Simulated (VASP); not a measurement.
# PaMnGe (P-6m2) in VASP: a series of runs

PaMnGe is run at these levels: LDA; tasks: single point.

Everything below comes from runs of VASP 6.6.1. Logs are shortened: lines on timing, memory, paths and dates and some standing lists are left out, and cuts for length are marked.

## (1) The cell of the first run

Symmetry: P-6m2, No. 187, hexagonal system. Conventional cell: a = 4.026 Å, b = 4.026 Å, c = 4.336 Å, α = 90.00°, β = 90.00°, γ = 120.00°. Within 4.4 Å of Pa (site symmetry -6m2) lie 6 Mn at 3.18 Å and 6 Ge at 3.18 Å and 8 Pa at 4.03 to 4.34 Å. Mn (site symmetry -6m2) has 3 Ge at 2.32 Å and 6 Pa at 3.18 Å within 3.2 Å. Ge (site symmetry -6m2) has 3 Mn at 2.32 Å and 6 Pa at 3.18 Å within 3.2 Å.

## (2) Single point, LDA, collinear spin, ferromagnetic start

Input file INCAR:

```
PREC = Accurate ; ENCUT = 520
EDIFF = 1E-7 ; ISMEAR = 0
SIGMA = 0.05 ; LREAL = False
LASPH = True ; NELM = 150
ALGO = Fast ; ISIF = 2
LWAVE = False ; LCHARG = False
ISPIN = 2 ; MAGMOM = 2 3.5 0
LORBIT = 11 ; LMAXMIX = 6
NBANDS = 31
```

Input file KPOINTS:

```
Automatic mesh
0
Gamma
  6 6 4
```

Input file POSCAR:

```
PaMnGe
1.0
    4.0258991681      0.0000000000      0.0000000000
   -2.0129495840      3.4865309526      0.0000000000
    0.0000000000      0.0000000000      4.3357202948
Pa Mn Ge
1 1 1
Direct
    0.0000000000      0.0000000000      0.0000000000
    0.6666666667      0.3333333333      0.5000000000
    0.3333333333      0.6666666667      0.5000000000
```

Potentials or basis: VASP PAW LDA potentials, release 64 (Pa, Mn_pv, Ge_d).

The run is started by

```sh
$ cat potpaw_LDA.64/Pa/POTCAR potpaw_LDA.64/Mn_pv/POTCAR potpaw_LDA.64/Ge_d/POTCAR > POTCAR
$ mpirun -np 1 vasp_std > vasp.out
```

OUTCAR:

```text
PREC = Accurate
   ENCUT = 520
   EDIFF = 1E-7
   ISMEAR = 0
   LREAL = False
   LASPH = True
   NELM = 150
   ISIF = 2
   ISPIN = 2
   LORBIT = 11

 ion  position               nearest neighbor table
   1  0.000  0.000  0.000-   2 3.18   3 3.18   2 3.18   3 3.18   3 3.18   3 3.18   2 3.18   2 3.18
                             2 3.18   2 3.18   3 3.18   3 3.18
   2  0.667  0.333  0.500-   3 2.32   3 2.32   3 2.32   1 3.18   1 3.18   1 3.18   1 3.18   1 3.18
                             1 3.18
   3  0.333  0.667  0.500-   2 2.32   2 2.32   2 2.32   1 3.18   1 3.18   1 3.18   1 3.18   1 3.18
                             1 3.18

  LATTYP: Found a hexagonal cell.
 ALAT       =     4.0258991681
 C/A-ratio  =     1.0769570011

  Lattice vectors:

 A1 = (   4.0258991681,   0.0000000000,   0.0000000000)
 A2 = (  -2.0129495840,   3.4865309526,   0.0000000000)
 A3 = (   0.0000000000,   0.0000000000,   4.3357202948)

Analysis of symmetry for initial positions (statically):
=====================================================================
 Subroutine PRICEL returns:
 Original cell was already a primitive cell.

 Routine SETGRP: Setting up the symmetry group for a
 hexagonal supercell.

 Subroutine GETGRP returns: Found 12 space group operations
 (whereof 12 operations were pure point group operations)
 out of a pool of 24 trial point group operations.

The static configuration has the point symmetry D_3h.

Analysis of symmetry for dynamics (positions and initial velocities):
=====================================================================
 Subroutine PRICEL returns:
 Original cell was already a primitive cell.

 Routine SETGRP: Setting up the symmetry group for a
 hexagonal supercell.

 Subroutine GETGRP returns: Found 12 space group operations
 (whereof 12 operations were pure point group operations)
 out of a pool of 24 trial point group operations.

The dynamic configuration has the point symmetry D_3h.

Analysis of structural, dynamic, and magnetic symmetry:
=====================================================================
 Subroutine PRICEL returns:
 Original cell was already a primitive cell.

 Routine SETGRP: Setting up the symmetry group for a
 hexagonal supercell.

 Subroutine GETGRP returns: Found 12 space group operations
 (whereof 12 operations were pure point group operations)
 out of a pool of 24 trial point group operations.

The overall configuration has the point symmetry D_3h.

 Subroutine INISYM returns: Found 12 space group operations
 (whereof 12 operations are pure point group operations),
 and found     1 'primitive' translations

----------------------------------------------------------------------------------------

                                     Primitive cell

  volume of cell :      60.8580

  direct lattice vectors                    reciprocal lattice vectors
     4.025899168  0.000000000  0.000000000     0.248391715  0.143409024  0.000000000
    -2.012949584  3.486530953  0.000000000     0.000000000  0.286818047  0.000000000
     0.000000000  0.000000000  4.335720295     0.000000000  0.000000000  0.230642184

  length of vectors
     4.025899168  4.025899168  4.335720295     0.286818047  0.286818047  0.230642184

  position of ions in fractional coordinates (direct lattice)
     0.000000000  0.000000000  0.000000000
     0.666666667  0.333333333  0.500000000
     0.333333333  0.666666667  0.500000000

  ion indices of the primitive-cell ions
   primitive index   ion index
                 1           1
                 2           2
                 3           3

----------------------------------------------------------------------------------------

 KPOINTS: Automatic mesh

Automatic generation of k-mesh.
 Grid dimensions read from file:
 generate k-points for:    6    6    4

 Generating k-lattice:

  Cartesian coordinates                     Fractional coordinates (reciprocal lattice)
     0.041398619  0.023901504  0.000000000     0.166666667  0.000000000  0.000000000
     0.000000000  0.047803008  0.000000000     0.000000000  0.166666667  0.000000000
     0.000000000  0.000000000  0.057660546     0.000000000  0.000000000  0.250000000

  Length of vectors
     0.047803008  0.047803008  0.057660546

  Shift w.r.t. Gamma in fractional coordinates (k-lattice)
     0.000000000  0.000000000  0.000000000

 Subroutine IBZKPT returns following result:
 ===========================================

 Found     21 irreducible k-points:

 Following reciprocal coordinates:
            Coordinates               Weight
  0.000000  0.000000  0.000000      1.000000
  0.166667  0.000000  0.000000      6.000000
  0.333333  0.000000  0.000000      6.000000
  0.500000 -0.000000  0.000000      3.000000
  0.166667  0.166667  0.000000      6.000000
  0.333333  0.166667  0.000000     12.000000
[... 13 lines left out ...]
  0.333333  0.166667  0.500000     12.000000
  0.333333  0.333333  0.500000      2.000000
   k-points           NKPTS =     21   k-points in BZ     NKDIM =     21   number of bands    NBANDS=     31
   number of dos      NEDOS =    301   number of ions     NIONS =      3
   total plane-waves  NPLWV =  28800
   dimension x,y,z NGX =    30 NGY =   30 NGZ =   32
   dimension x,y,z NGXF=    60 NGYF=   60 NGZF=   64
   ions per type =               1   1   1
   NGX,Y,Z   is equivalent  to a cutoff of  12.39, 12.39, 12.27 a.u.
   NGXF,Y,Z  is equivalent  to a cutoff of  24.78, 24.78, 24.54 a.u.
 SYSTEM =  unknown system
   PREC   = accura    normal or accurate (medium, high low for compatibility)
   ISTART =      0    job   : 0-new  1-cont  2-samecut
   ICHARG =      2    charge: 1-file 2-atom 10-const
   ISPIN  =      2    spin polarized calculation?
   LNONCOLLINEAR =      F non collinear calculations
   LSORBIT =      F    spin-orbit coupling
   LASPH  =      T    aspherical Exc in radial PAW
   ENCUT  =  520.0 eV  38.22 Ry    6.18 a.u.   7.49  7.49  8.06*2*pi/ulx,y,z
   NELM   =    150;   NELMIN=  2; NELMDL= -5     # of ELM steps
   EDIFF  = 0.1E-06   stopping-criterion for ELM
   LREAL  =      F    real-space projection
   EDIFFG = 0.1E-05   stopping-criterion for IOM
   NSW    =      0    number of steps for IOM
   IBRION =     -1    ionic relax: 0-MD 1-quasi-New 2-CG
   NFREE  =      0    steps in history (QN), initial steepest desc. (CG)
   ISIF   =      2    stress and relaxation
   ISYM   =      2    0-nonsym 1-usesym 2-fastsym
   POTIM  = 0.5000    time-step for ionic-motion
   TEBEG  =    0.0;   TEEND  =   0.0 temperature during run
   PSTRESS=    0.0 pullay stress
   NELECT =      40.0000    total number of electrons
   NUPDOWN=      -1.0000    fix difference up-down
   EMIN   =  10.00;   EMAX   =-10.00  energy-range for DOS
   EFERMI =   0.00;   METHOD = LEGACY
   ISMEAR =     0;   SIGMA  =   0.05  broadening in eV -4-tet -1-fermi 0-gaus
   EFERMI_NEDOS =   21; number of points for ismear=-14 and -15
   IALGO  =     68    algorithm
   IMIX   =      4    mixing-type and parameters
     AMIX     =   0.40;   BMIX     =  1.00
     AMIX_MAG =   1.60;   BMIX_MAG =  1.00
  volume/ion in A,a.u.               =      20.29       136.90
  Fermi-wavevector in a.u.,A,eV,Ry     =   1.423385  2.689807 27.565727  2.026024
  Thomas-Fermi vector in A             =   2.543988
   LORBIT       =     11    0 simple, 1 ext, 2 COOP (PROOUT), +10 PAW based schemes
   GGA     = CA    functional components
   LHFCALC =     F    Hartree Fock is set to
   AEXX    =    0.0000 exact exchange contribution
   IVDW    =     0    specifies the selected vdW correction
   LEPSILON=     F    determine dielectric tensor
   LRPA    =     F    only Hartree local field effects (RPA)
 spin polarized calculation
 RMM-DIIS sequential band-by-band and
 Gauss-broadening in eV      SIGMA  =   0.05
  energy-cutoff  :      520.00
  volume of cell :       60.86
 maximum number of plane-waves:      1660
 NGX is ok and might be reduce to    30
   NGX = 15   NGY = 15   NGZ = 17

 number of electron      40.0000000 magnetization       0.0291444

 number of electron      40.0000000 magnetization      -0.0042313

 Free energy of the ion-electron system (eV)
  ---------------------------------------------------
  ext. energy  EPLUGINS =         0.00000000
  ---------------------------------------------------
  free energy    TOTEN  =       -25.72175489 eV

  energy without entropy =      -25.70797377  energy(sigma->0) =      -25.71486433

 E-fermi :   8.7201     XC(G=0): -11.8505

 val. band max:        8.7125368727   @ k =   0.5000  -0.0000   0.2500
 cond. band min:       8.7275702827   @ k =   0.0000   0.0000   0.5000
 fundamental gap:      0.0150334100
 Fermi energy:         8.7201097140

 spin component 1

 k-point     1 :       0.0000    0.0000    0.0000
  band No.  band energies     occupation
      1     -38.3249      1.00000
      2     -38.3249      1.00000
      3     -38.2236      1.00000
      4     -33.2968      1.00000
      5     -15.2239      1.00000
      6     -15.1950      1.00000
[... 703 lines left out ...]
     30      13.2057      0.00000
     31      13.7739      0.00000
 Fermi energy:         8.7201097140

 spin component 2

 k-point     1 :       0.0000    0.0000    0.0000
  band No.  band energies     occupation
      1     -38.3246      1.00000
      2     -38.3246      1.00000
      3     -38.2235      1.00000
      4     -33.2980      1.00000
      5     -15.2239      1.00000
      6     -15.1951      1.00000
[... 703 lines left out ...]
     30      13.1977      0.00000
     31      13.7738      0.00000

------------------------ aborting loop because EDIFF is reached ----------------------------------------

  FORCE on cell =-STRESS in cart. coord.  units (eV):
  Direction    XX          YY          ZZ          XY          YZ          ZX
  --------------------------------------------------------------------------------------
  -------------------------------------------------------------------------------------
  Total       -3.5318966     -3.5318966     -8.5327941     -0.0000000     -0.0000000     -0.0000000
  in kB      -92.9824285    -92.9824285   -224.6384908     -0.0000000     -0.0000000     -0.0000000
  external PRESSURE =    -136.8677826 kB  Pullay stress =       0.0000000 kB

 VOLUME and BASIS-vectors are now :
 -----------------------------------------------------------------------------
  energy-cutoff  :      520.00
  volume of cell :       60.86
      direct lattice vectors                 reciprocal lattice vectors
     4.025899168  0.000000000  0.000000000     0.248391715  0.143409024  0.000000000
    -2.012949584  3.486530953  0.000000000     0.000000000  0.286818047  0.000000000
     0.000000000  0.000000000  4.335720295     0.000000000  0.000000000  0.230642184

 POSITION                                       TOTAL-FORCE (eV/Angst)
 -----------------------------------------------------------------------------------
      0.00000      0.00000      0.00000        -0.000000      0.000000      0.000000
      2.01295      1.16218      2.16786        -0.000000      0.000000      0.000000
     -0.00000      2.32435      2.16786         0.000000      0.000000      0.000000
 -----------------------------------------------------------------------------------
    total drift:                                0.000002     -0.000001      0.000000

  FREE ENERGIE OF THE ION-ELECTRON SYSTEM (eV)
  ---------------------------------------------------
  free  energy   TOTEN  =       -25.7217548920 eV

  energy  without entropy=      -25.7079737720  energy(sigma->0) =      -25.71486433

 total charge

# of ion       s       p       d       f       tot
--------------------------------------------------
    1        2.160   5.856   1.105   1.304  10.426
    2        0.376   6.263   5.256   0.000  11.895
    3        1.143   1.389  10.065   0.000  12.597
--------------------------------------------------
tot          3.679  13.508  16.426   1.304  34.918

 magnetization (x)

# of ion       s       p       d       f       tot
--------------------------------------------------
    1       -0.000  -0.000  -0.000  -0.002  -0.003
    2       -0.000  -0.000  -0.000   0.000  -0.000
    3       -0.000  -0.000  -0.000   0.000  -0.000
--------------------------------------------------
tot         -0.000  -0.000  -0.001  -0.002  -0.003
```

Run time: 17 min. Hardware: 1 thread of AMD EPYC 7R43 (Zen 3), shared host; peak memory 0.18 GiB.

What came out:

| Item | Value |
| --- | --- |
| Free energy | -25.7218 eV |
| Pressure | -13.7 GPa |
| Band gap on the k mesh | zero (filled and empty bands overlap) |
| Net moment | 0.00 μB per cell |
| Valence electrons inside the program's atomic spheres | Pa 10.43; Mn 11.89; Ge 12.60 |

Levels at points of the mesh, in eV from the Fermi level:
Spin up:
```csv
k point,band 16,band 17,band 18,band 19,band 20,band 21,band 22,band 23,band 24,band 25
"(0.00, 0.00, 0.00)",-2.67,-0.93,-0.93,-0.83,-0.32,0.39,0.39,1.07,1.07,1.11
"(0.50, 0.00, 0.00)",-1.95,-1.46,-1.09,-0.76,-0.20,0.25,0.61,0.63,0.64,0.93
"(0.00, 0.00, 0.50)",-2.88,-1.14,-1.14,-0.59,0.01,0.35,0.35,0.97,0.97,1.09
"(0.50, 0.00, 0.50)",-1.99,-1.03,-0.65,-0.54,-0.19,-0.13,0.32,0.58,0.76,0.84
```
Spin down:
```csv
k point,band 18,band 19,band 20,band 21,band 22,band 23
"(0.00, 0.00, 0.00)",-0.93,-0.83,-0.32,0.39,0.39,1.06
"(0.50, 0.00, 0.00)",-1.09,-0.76,-0.20,0.25,0.61,0.63
"(0.00, 0.00, 0.50)",-1.14,-0.59,0.01,0.35,0.35,0.97
"(0.50, 0.00, 0.50)",-0.65,-0.54,-0.19,-0.14,0.32,0.58
```

Caveat: the k points lie up to 0.36 Å⁻¹ apart; the moments typed at the start vanished in this run; spin-orbit coupling is left out, which moves the levels of the heavy elements.

## (3) Single point, LDA, collinear spin

This run uses another cell than the first one, of 17.47 Å³/atom.

Input file INCAR:

```
ALGO = Normal ; EDIFF = 1E-6
ENCUT = 520 ; ISIF = 2
ISMEAR = 0 ; ISPIN = 2
LASPH = True ; LCHARG = True
LELF = True ; LMAXMIX = 6
LORBIT = 11 ; LREAL = False
LVHAR = True ; LWAVE = False
MAGMOM = -0.09 1.8 0 ; NBANDS = 31
NELM = 150 ; PREC = Accurate
SIGMA = 0.05
```

Input file KPOINTS:

```
k-points
0
Gamma
  8 8 10
```

Input file POSCAR:

```
PaMnGe
1.0
    4.2272483666      0.0000000000      0.0000000000
   -2.1136241833      3.6609044736      0.0000000000
    0.0000000000      0.0000000000      3.3874000332
Pa Mn Ge
1 1 1
Direct
    0.0000000000      0.0000000000      0.0000000000
    0.6666666667      0.3333333333      0.5000000000
    0.3333333333      0.6666666667      0.5000000000
```

Potentials or basis: VASP PAW LDA potentials, release 64 (Pa, Mn_pv, Ge_d).

The run is started by

```sh
$ cat potpaw_LDA.64/Pa/POTCAR potpaw_LDA.64/Mn_pv/POTCAR potpaw_LDA.64/Ge_d/POTCAR > POTCAR
$ mpirun -np 1 vasp_std > vasp.out
```

Wall time 4.1 min (1 thread of Intel Xeon Platinum 8488C (Sapphire Rapids), shared host); peak memory 0.3 GiB.

It converged, with:

| Property | Result |
| --- | --- |
| Free energy | -26.6861 eV |
| Pressure | -3.3 GPa |
| Band gap on the k mesh | zero (filled and empty bands overlap) |
| Net moment | 0.00 μB per cell |
| Valence electrons inside the program's atomic spheres | Pa 10.85; Mn 11.90; Ge 12.61 |

Stress tensor (GPa, compression positive):
```
-3.66  0.00  0.00
 0.00 -3.66  0.00
 0.00  0.00 -2.73
```

Levels at points of the mesh, in eV from the Fermi level:
Spin up:
| k point | band 16 | band 17 | band 18 | band 19 | band 20 | band 21 | band 22 | band 23 | band 24 | band 25 |
| --- | --- | --- | --- | --- | --- | --- | --- | --- | --- | --- |
| (0.00, 0.00, 0.00) | -2.70 | -0.75 | -0.67 | -0.67 | -0.05 | -0.05 | 0.81 | 1.63 | 1.63 | 1.68 |
| (0.50, 0.00, 0.00) | -1.82 | -1.15 | -1.10 | -0.66 | -0.09 | 0.91 | 1.18 | 1.35 | 1.43 | 1.64 |
| (0.00, 0.00, 0.50) | -3.38 | -1.66 | -1.66 | 0.13 | 0.13 | 0.24 | 0.47 | 1.55 | 1.72 | 1.98 |
| (0.50, 0.00, 0.50) | -2.81 | -0.88 | -0.71 | -0.08 | -0.07 | 0.44 | 0.57 | 1.24 | 1.44 | 1.56 |
Spin down:
```tsv
k point	band 16	band 17	band 18	band 19	band 20	band 21	band 22	band 23	band 24	band 25
(0.00, 0.00, 0.00)	-2.70	-0.75	-0.67	-0.67	-0.05	-0.05	0.81	1.63	1.63	1.68
(0.50, 0.00, 0.00)	-1.82	-1.15	-1.10	-0.66	-0.09	0.91	1.18	1.35	1.43	1.64
(0.00, 0.00, 0.50)	-3.38	-1.66	-1.66	0.13	0.13	0.24	0.47	1.55	1.72	1.98
(0.50, 0.00, 0.50)	-2.81	-0.88	-0.71	-0.08	-0.07	0.44	0.57	1.24	1.44	1.56
```

Caveat: the cell stands under tension; the moments typed at the start vanished in this run; spin-orbit coupling is left out, which moves the levels of the heavy elements.

The gap in the log of VASP goes by the Fermi energy; the results here count the filled bands.